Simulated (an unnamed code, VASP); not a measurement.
## Two plane-wave programs on Si3N4

```
Si N
1.0
     7.75778    0.00000    0.00000
    -3.87889    6.71843    0.00000
     0.00000    0.00000    2.88532
Si N
6 8
Cartesian
  -1.4115 5.5247 2.1640
  2.2675 1.5399 0.7213
  4.0787 3.9847 0.7213
  -0.1999 2.7337 2.1640
  1.6114 5.1785 2.1640
  5.2904 1.1938 0.7213
  0.0000 4.4790 2.1640
  3.8789 2.2395 0.7213
  4.9176 4.4965 2.1640
  -1.4353 6.5070 0.7213
  2.4739 4.7079 0.7213
  1.4050 2.0105 2.1640
  -1.0387 2.2220 0.7213
  5.3142 0.2115 2.1640
```

Change from the starting cell: epitaxial_xy strain +2.0%.

Alike in both runs: task single point; functional HSE06; k mesh 3 × 3 × 6; no spin polarisation.

```csv
,VASP,unnamed code
version,VASP 6.6.1,unnamed code
potentials or method,"VASP PAW PBE potentials, release 64 (Si, N)","plane waves, PAW"
plane-wave cutoff (eV),520,420
occupations,"gaussian, width 0.01 eV",fixed
valence electrons in the cell,64,64
```

VASP gave:

```
gap on the k mesh at the Fermi level (eV)                     : 5.86
pressure (GPa)                                                : -8.8
traceless stress, the component that is largest in VASP (GPa) : 7.42
rms of the force components (eV/Å)                            : 0.010
```

Problem. What did the unnamed code give for the same quantities?

Solution. gap on the k mesh at the Fermi level (eV): 5.86; pressure (GPa): -8.2; traceless stress, the component that is largest in VASP (GPa): 7.42; rms of the force components (eV/Å): 0.011.

Atom by atom the forces differ by 0.002 eV/Å (rms over components). The unnamed code's warnings: stress exchange threshold loose, stress scf threshold loose.

Run times:

|  | VASP | unnamed code |
| --- | --- | --- |
| wall time | not given | 46 s |
| run on | 4 cores (one MPI rank each) | 2 threads |
| processor | Intel Xeon 6975P-C (Granite Rapids) | AMD EPYC 7R13 (Zen 3) |
| GPUs | none | 1 NVIDIA H100 GPU |
| launch command | `mpirun -np 4 vasp_std > vasp.out` | not recorded |

Each time is that of a single run on a shared host, so it is rough. A run may also have computed things that aren't shown. The unnamed code was a development build.
